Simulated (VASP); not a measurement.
C: single point with PBEsol

C:

```
C
1.0
     1.25340    0.72365   10.31622
    -1.25340    0.72365   10.31622
     0.00000   -1.44730   10.31622
C
10
Direct
  0.02482 0.02482 0.02482
  0.97518 0.97518 0.97518
  0.10869 0.10869 0.10869
  0.89131 0.89131 0.89131
  0.15837 0.15837 0.15837
  0.84163 0.84163 0.84163
  0.37486 0.37486 0.37486
  0.62514 0.62514 0.62514
  0.42532 0.42532 0.42532
  0.57468 0.57468 0.57468
```

* Program: VASP 6.6.1
* Task: single point
* Functional: PBEsol
* Potentials or basis: VASP PAW PBE potentials, release 64 (C)
* Cutoff: 520 eV
* k mesh: 12 × 12 × 12
* Occupations: gaussian, width 0.02 eV
* Spin: no spin polarisation

```json
{"Pressure": "1.1 GPa", "Largest force": "0.005 eV/Å", "Band gap on the k mesh": "4.38 eV (least direct gap 5.32 eV)"}
```

Forces in eV/Å, atoms in the order of the input:
```
C    0.000  0.000 -0.001
C    0.000  0.000  0.001
C    0.000  0.000  0.001
C    0.000  0.000 -0.001
C    0.000  0.000 -0.001
C    0.000  0.000  0.001
C    0.000  0.000  0.005
C    0.000  0.000 -0.005
C    0.000  0.000 -0.005
C    0.000  0.000  0.005
```

Levels at points of the mesh, in eV from the valence-band top:
```
           k point  band 18  band 19  band 20  band 21  band 22  band 23
(0.00, 0.00, 0.00)    -0.19     0.00     0.00     5.32     5.32     5.47
(0.50, 0.00, 0.00)    -4.48    -3.62    -2.97     4.72     4.72     6.13
(0.50, 0.50, 0.00)    -4.16    -3.46    -3.45     4.50     5.35     5.41
(0.50, 0.50, 0.50)    -0.48    -0.43    -0.43     5.81     5.81     5.92
```

Wall time 93 min on 1 thread of AMD EPYC 9755 128-Core Processor, with other jobs on the host, peak memory 0.92 GiB.

Caveat: the PAW data sets were made with another functional, which shifts forces and pressure a little. A k mesh can miss the band edges.
